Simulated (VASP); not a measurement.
Input of a VASP 6.6.1 run:

The input INCAR:

```
SYSTEM = YMn2
  PREC = Accurate
  ENCUT = 600
  EDIFF = 1E-6
  ISMEAR = -1
  SIGMA = 0.1
  LREAL = .False.
  LASPH = .True.
  NELM = 60
  ALGO = Normal
  ISIF = 3
  LWAVE = .False.
  LCHARG = .False.
  GGA = PE
  IBRION = 2
  NSW = 60
  EDIFFG = -0.01
```

KPOINTS

```
regular mesh
0
Gamma
  4 4 4
  0 0 0
```

Contents of POSCAR:

```
YMn2
1.0
    0.0000000000      3.8762610000      3.8762610000
    3.8762610000      0.0000000000      3.8762610000
    3.8762610000      3.8762610000      0.0000000000
Mn Y
4 2
Direct
    0.6250000000      0.6250000000      0.6250000000
    0.1250000000      0.6250000000      0.6250000000
    0.6250000000      0.6250000000      0.1250000000
    0.6250000000      0.1250000000      0.6250000000
    0.0000000000      0.0000000000      0.0000000000
    0.2500000000      0.2500000000      0.2500000000
```

Potentials or basis: VASP PAW PBE potentials, release 64 (Mn_pv, Y_sv).

Run with:

```sh
$ cat potpaw_PBE.64/Mn_pv/POTCAR potpaw_PBE.64/Y_sv/POTCAR > POTCAR
$ mpirun -np 1 vasp_std > vasp.out
```

Question: Estimate the band gap on the k mesh.

Answer: Zero (bands 37 and 38 overlap by 1.11 eV).

Question: Predict the space group after relaxing (to 0.1 Å).

Answer: Fd-3m (No. 227).

Question: Predict the relaxed cell.

Answer: a = 5.108 Å, b = 5.108 Å, c = 5.108 Å, α = 60.00°, β = 60.00°, γ = 60.00°.

The path:
| step | energy change (eV) | largest force (eV/Å) | pressure (GPa) | volume (Å³) |
| --- | --- | --- | --- | --- |
| 1 | 0.0000 | 0.0000 | -18.97 | 116.48 |
| 2 | -0.7022 | 0.0000 | 25.80 | 81.87 |
| 3 | -1.5848 | 0.0000 | -0.50 | 94.50 |
| 4 | -1.5852 | 0.0000 | 0.13 | 94.10 |
| 5 | -1.5853 | 0.0000 | -0.09 | 94.25 |

Caveat: the volume moved by over 15 % at a fixed basis, so the end points are rough; the run has no spin polarisation. Spin polarisation is off, so any magnetic state and its effect on volume and gap are missing.

Run time: the PBE cell relaxation behind this (6 atoms in its input) took 9.1 min on one MPI rank of Intel Xeon Platinum 8259CL (Skylake/Cascade Lake). The host was shared with other jobs, which can slow a run.
